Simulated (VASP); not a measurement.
A run of VASP 6.6.1 is set up as follows.

File INCAR:

```
  ALGO = Normal
  DIPOL = 0.5 0.5 0.416
  EDIFF = 1E-6
  ENCUT = 400
  GGA = PE
  GGA_COMPAT = F
  IDIPOL = 3
  ISIF = 2
  ISMEAR = 0
  IVDW = 13
  LASPH = T
  LCHARG = T
  LDIPOL = T
  LELF = T
  LREAL = F
  LVACPOTAV = T
  LVHAR = T
  LWAVE = F
  NBANDS = 18
  NELM = 120
  NELMDL = -8
  PREC = Accurate
  SIGMA = 0.04
```

Contents of KPOINTS:

```
k-points
0
Gamma
  12 12 1
```

File POSCAR:

```
Te2Pt
1.0
    3.9924172082      0.0000000000      0.0000000000
   -1.9962086041      3.4575347248      0.0000000000
    0.0000000000      0.0000000000     21.6600000000
Te Pt
2 1
Direct
    0.3333333333      0.6666666667      0.3514897638
    0.6666666667      0.3333333333      0.4800582129
    0.0000000000      0.0000000000      0.4158438581
```

Potentials or basis: VASP PAW PBE potentials, release 64 (Te, Pt).

The run is started by

```console
$ cat potpaw_PBE.64/Te/POTCAR potpaw_PBE.64/Pt/POTCAR > POTCAR
$ mpirun -np 1 vasp_std > vasp.out
```

Task: What does it give for the dispersion energy per atom?

Result: -0.394 eV.

Task: What does it give for the largest force?

Result: 0.019 eV/Å.

Task: Estimate the band gap on the k mesh.

Result: 0.74 eV (least direct gap 1.23 eV).

Forces in eV/Å, atoms in the order of the input:
```
Te   0.000  0.000  0.005
Te   0.000  0.000  0.015
Pt   0.000  0.000 -0.019
```

Caveat: spin-orbit coupling is left out, which moves the levels of the heavy elements.

Run time: the PBE+D4 single point behind this (3 atoms in its input) needed 2.7 min of wall time on one MPI rank of Intel Xeon 8481C. The host was shared, so the time is rough.
